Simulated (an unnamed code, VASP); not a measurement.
## HfO2: VASP beside the unnamed code

```
Hf O
1.0
     3.43434    0.00000    0.00000
     0.00000    3.43434    0.00000
     0.00000    0.00000    5.32611
Hf O
2 4
Direct
  0.50000 0.50000 0.50000
  0.00000 0.00000 0.00000
  0.00000 0.50000 0.69811
  0.50000 0.00000 0.80189
  0.50000 0.00000 0.30189
  0.00000 0.50000 0.19811
```

Change from the starting cell: epitaxial_xy strain -4.0%.

Alike in both runs: task single point; functional HSE06; k mesh 4 × 4 × 4; no spin polarisation.

|  | VASP | unnamed code |
| --- | --- | --- |
| version | VASP 6.6.1 | unnamed code |
| potentials or method | VASP PAW PBE potentials, release 64 (Hf_pv, O) | plane waves, PAW |
| plane-wave cutoff (eV) | 520 | 420 |
| occupations | gaussian, width 0.01 eV | fixed |
| valence electrons in the cell | 44 | 76 |

```tsv
	VASP	unnamed code	unnamed code less VASP
gap on the k mesh at the Fermi level (eV)	6.33	6.36	+0.033
pressure (GPa)	12.9	17.8	+4.99
traceless stress, the component that is largest in VASP (GPa)	-18.61	-18.52	+0.088
rms of the force components (eV/Å)	0.023	0.027	+0.0041
```

Atom by atom the forces differ by 0.050 eV/Å (rms over components). One of these differences is far larger than is usual between the two programs; its cause wasn't traced. VASP's potentials hold 44 valence electrons a cell and the unnamed code's 76, so a difference there can come from the potentials and not from the codes. The unnamed code's warnings: stress exchange threshold loose, stress scf threshold loose.

The k mesh is coarse, so the values compare programs but aren't converged. Neither program's run includes spin-orbit coupling.

Cost of the runs:

- unnamed code: 102 s of wall time on 4 threads of an Intel Xeon at 2.5 GHz (Skylake/Cascade Lake), started by `dft run input.yaml --threads 4 --pin off --max-ram 4608MiB --backend cpu --events-out ev --progress --plain --runs-dir out`.

Each time is that of a single run on a host shared with other jobs, which can slow it. A run may also have computed things that aren't shown. The unnamed code was a development build.
